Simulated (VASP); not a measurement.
Runs of VASP 6.6.1 on B17N15 (a cell with a defect). The cell holds a defect, 32 atoms: a = 6.277 Å, b = 6.277 Å, c = 6.277 Å, α = 109.47°, β = 109.47°, γ = 109.47°. 

```csv
level,potentials or basis,k mesh,cutoff (eV),smearing,pressure (GPa),moment (μB),largest force (eV/Å)
r2SCAN,"VASP PAW PBE potentials, release 64 (B, N)","1 × 1 × 1, shifted",580,fermi-dirac 0.01 eV,6.0,2.00,0.20
PBE,"VASP PAW PBE potentials, release 64 (B, N)","1 × 1 × 1, shifted",520,gaussian 0.01 eV,9.3,2.00,0.01
LDA,"VASP PAW LDA potentials, release 64 (B, N)","1 × 1 × 1, shifted",520,fermi-dirac 0.01 eV,(a),2.00,0.13
PBE,"VASP PAW PBE potentials, release 64 (B, N)",1 × 1 × 1,520,fermi-dirac 0.01 eV,10.9,2.00,0.38
```

Alike in all rows: task single point; spin collinear; fixed moment (μB) 2.0; cell as given.

Problem. Estimate the missing entries.

Solution. (a) -3.8.

Caveats: all runs use coarse meshes; the total moment is fixed, so each spin has its own Fermi level and the state may be an excited one; the PAW data sets were made with another functional, which shifts forces and pressure a little (at least some runs).

Wall time of the runs with 32 atoms in the input: LDA single point, 66 s; PBE single point (2 runs), 1.7 to 2 min each; r2SCAN single point, 7.7 min. They ran on one MPI rank of various Intel Xeon processors. Launch command of the longest: `mpirun -np 1 vasp_std > vasp.out`. This isn't a like-for-like benchmark. The hosts were shared, so the times are rough.
